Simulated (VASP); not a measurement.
A run of VASP 6.6.1 is set up as follows.

INCAR

```
SYSTEM = TiB2
PREC = Accurate
ENCUT = 500
EDIFF = 1E-6
ISMEAR = -1
SIGMA = 0.05
LREAL = .FALSE.
LASPH = .TRUE.
NELM = 120
ALGO = Normal
ISIF = 2
LWAVE = .FALSE.
LCHARG = .TRUE.
GGA = PE
LELF = .TRUE.
LVHAR = .TRUE.
NBANDS = 16
GGA_COMPAT = .FALSE.
```

The input KPOINTS:

```
Automatic mesh
0
G
  14 14 11
  0 0 0
```

The input POSCAR:

```
TiB2
1.0
    2.9381352666      0.0000000000      0.0000000000
   -1.4690676333      2.5444997806      0.0000000000
    0.0000000000      0.0000000000      3.0821425507
Ti B
1 2
Direct
    0.0000000000      0.0000000000      0.0000000000
    0.3333333333      0.6666666667      0.5000000000
    0.6666666667      0.3333333333      0.5000000000
```

Potentials or basis: VASP PAW PBE potentials, release 64 (Ti_sv, B).

Launch:

```console
$ cat potpaw_PBE.64/Ti_sv/POTCAR potpaw_PBE.64/B/POTCAR > POTCAR
$ mpirun -np 1 vasp_std > vasp.out
```

(1) Predict the pressure.

(2) Predict the band gap on the k mesh.

Answers

(1) 33.6 GPa.

(2) zero (bands 9 and 10 overlap by 0.76 eV).

Caveat: the cell stands under pressure.

Cost: the PBE single point behind this (3 atoms in its input) took 34 s of wall time on one MPI rank of Intel Xeon 8481C. The host was shared, so the time is rough.
